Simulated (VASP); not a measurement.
A run of VASP 6.6.1 is set up as follows.

Contents of INCAR:

```
PREC     = Accurate       # precision mode
ENCUT    = 600            # plane-wave cutoff, eV
EDIFF    = 1E-8           # SCF threshold, eV
ISMEAR   = -1             # smearing method
SIGMA    = 0.05           # smearing width, eV
LREAL    = F              # projectors in reciprocal space
LASPH    = T              # aspherical terms in the spheres
NELM     = 100            # most SCF steps
ALGO     = Normal         # electronic algorithm
ISIF     = 3              # what is computed and relaxed
LWAVE    = F              # write WAVECAR
LCHARG   = F              # write CHGCAR
GGA      = PS             # functional
NBANDS   = 8              # bands
IBRION   = 6              # ionic algorithm
NFREE    = 2            
POTIM    = 0.015          # step
NSW      = 1              # ionic steps
```

File KPOINTS:

```
regular mesh
0
Gamma
  8 8 8
```

POSCAR

```
Li
1.0
   -1.7546500000      1.7546500000      1.7546500000
    1.7546500000     -1.7546500000      1.7546500000
    1.7546500000      1.7546500000     -1.7546500000
Li
1
Direct
    0.0000000000      0.0000000000      0.0000000000
```

Potentials or basis: VASP PAW PBE potentials, release 64 (Li_sv).

The run is started by

```sh
$ cat potpaw_PBE.64/Li_sv/POTCAR > POTCAR
$ mpirun -np 1 vasp_std > vasp.out
```

(1) What does it give for the elastic constants C11, C12, C44?

(2) Estimate the Voigt bulk modulus.

Results:

(1) 5, 13, -8 GPa.

(2) 10 GPa.

On the elastic constants: the cell is under a tension of 0.87 GPa (a pressure of −0.87 GPa), the mean of the first three numbers on OUTCAR's first "in kB" line. By convention, VASP's IBRION = 6 tables give the curvature of the energy in logarithmic strain, while the moduli and stability follow from the slopes of stress against strain. In a stressed cell the two differ by the pressure in the nine constants of the upper-left block (C11, C12, …, C33). So 0.87 GPa was taken from those nine, and the others, such as C44, are unchanged. That makes C11 5 GPa in place of 6, and the Voigt bulk modulus 10 GPa in place of 11.

Caveat: the cutoff is under 1.25 times the usual one of these potentials, so pressure, stress and relaxed cells hold a basis-set (Pulay) error; the elastic tensor has a negative eigenvalue, so either the cell is unstable as it stands or the mesh is too thin; the PAW data sets were made with another functional, which shifts forces and pressure a little.

Time and hardware: the PBEsol elastic-constant run behind this took 2.3 min of wall time on one MPI rank of AMD EPYC 7R43 (Zen 3). The host was shared with other jobs.
